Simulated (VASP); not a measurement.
Runs of VASP 6.6.1 on Fe. The structure is that of space group P6_3/mmc (No. 194), or close to it. The cells are those of the table. 

```csv
cell,k mesh,gap on the mesh (eV),pressure (GPa)
"a = 2.483, b = 2.483, c = 7.993 Å, angles 90.0, 90.0, 120.0°, 4 atoms",17 × 17 × 5,none,-10.7
"a = 2.349, b = 2.349, c = 7.560 Å, angles 90.0, 90.0, 120.0°, 4 atoms",17 × 17 × 5,none,47.6
"a = 2.451, b = 2.451, c = 7.889 Å, angles 90.0, 90.0, 120.0°, 4 atoms",19 × 19 × 6,none,-0.6
"a = 2.418, b = 2.418, c = 7.783 Å, angles 90.0, 90.0, 120.0°, 4 atoms",17 × 17 × 5,none,12.0
"a = 2.451, b = 2.451, c = 7.889 Å, angles 90.0, 90.0, 120.0°, 4 atoms",17 × 17 × 5,none,-0.7
"a = 2.384, b = 2.384, c = 7.673 Å, angles 90.0, 90.0, 120.0°, 4 atoms",17 × 17 × 5,none,(a)
"a = 2.451, b = 2.451, c = 7.889 Å, angles 90.0, 90.0, 120.0°, 4 atoms",14 × 14 × 4,none,-0.7
"a = 2.545, b = 2.545, c = 8.193 Å, angles 90.0, 90.0, 120.0°, 4 atoms",17 × 17 × 5,none,(b)
"a = 2.515, b = 2.515, c = 8.094 Å, angles 90.0, 90.0, 120.0°, 4 atoms",17 × 17 × 5,none,-18.6
```

Alike in all rows: task single point; level PBE; potentials or basis VASP PAW PBE potentials, release 64 (Fe); no spin polarisation; cutoff (eV) 520; smearing fermi-dirac 0.1 eV.

**Question.** Fill in the values left out.

**Answer.** (a) 27.8; (b) -25.0.

Caveats: the run has no spin polarisation.

A gap of «none» marks levels without a gap at the run's occupations.

Cost: 9 timed runs behind this (PBE single point; inputs of 4 atoms) took 34 to 69 s of wall time each (median 43 s), on one MPI rank of Intel Xeon 6975P-C (Granite Rapids). Launch command: `mpirun -np 1 vasp_std > vasp.out`. The hosts were shared, so the times are rough.
